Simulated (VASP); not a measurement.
Input of a VASP 6.6.1 run:

Contents of INCAR:

```
SYSTEM = V2F3
PREC = Accurate
ENCUT = 520
EDIFF = 1E-7
ISMEAR = -1
SIGMA = 0.1
LREAL = .False.
LASPH = .True.
NELM = 100
ALGO = Normal
ISIF = 2
LWAVE = .False.
LCHARG = .False.
NBANDS = 58
```

KPOINTS

```
Automatic mesh
0
Gamma
  5 5 5
  0 0 0
```

Contents of POSCAR:

```
V2F3
1.0
    2.4112444400      4.1763952900      0.0000000000
   -2.4112444400      4.1763952900      0.0000000000
    0.0000000000     -2.7842631900      4.3868146200
F V
6 4
Direct
    0.5552000000      0.9448000000      0.7500000000
    0.2500000000      0.5552000000      0.7500000000
    0.9448000000      0.2500000000      0.7500000000
    0.4448000000      0.0552000000      0.2500000000
    0.7500000000      0.4448000000      0.2500000000
    0.0552000000      0.7500000000      0.2500000000
    0.3523000000      0.3523000000      0.0569000000
    0.1477000000      0.1477000000      0.4431000000
    0.6477000000      0.6477000000      0.9431000000
    0.8523000000      0.8523000000      0.5569000000
```

Potentials or basis: VASP PAW LDA potentials, release 64 (F, V_sv).

Launch:

```console
$ cat potpaw_LDA.64/F/POTCAR potpaw_LDA.64/V_sv/POTCAR > POTCAR
$ mpirun -np 1 vasp_std > vasp.out
```

Problem. Estimate the band gap on the k mesh.

Solution. Zero (band 47 reaches 11.46 eV, above the bottom of band 48 at 10.99 eV).

Problem. What does it give for the largest force?

Solution. 2.368 eV/Å.

Problem. What does it give for the pressure?

Solution. 48.4 GPa.

Stress tensor (GPa, compression positive):
```
50.44  0.00  0.00
 0.00 50.44  0.00
 0.00  0.00 44.37
```

Caveat: the run has no spin polarisation; semilocal functionals often make such compounds metallic where correlation or magnetic order opens a gap, which also shifts bond lengths; forces of over 1 eV/Å act on the atoms, so gaps and moduli don't describe the material at rest. With open d or f shells a metallic result of LDA can be an artefact of self-interaction; +U or a hybrid may open a gap.

Cost: a run of the LDA single point behind this (10 atoms in its input) took 62 s of wall time on one MPI rank of AMD EPYC 9R45 (Zen 5). The host was shared with other jobs.
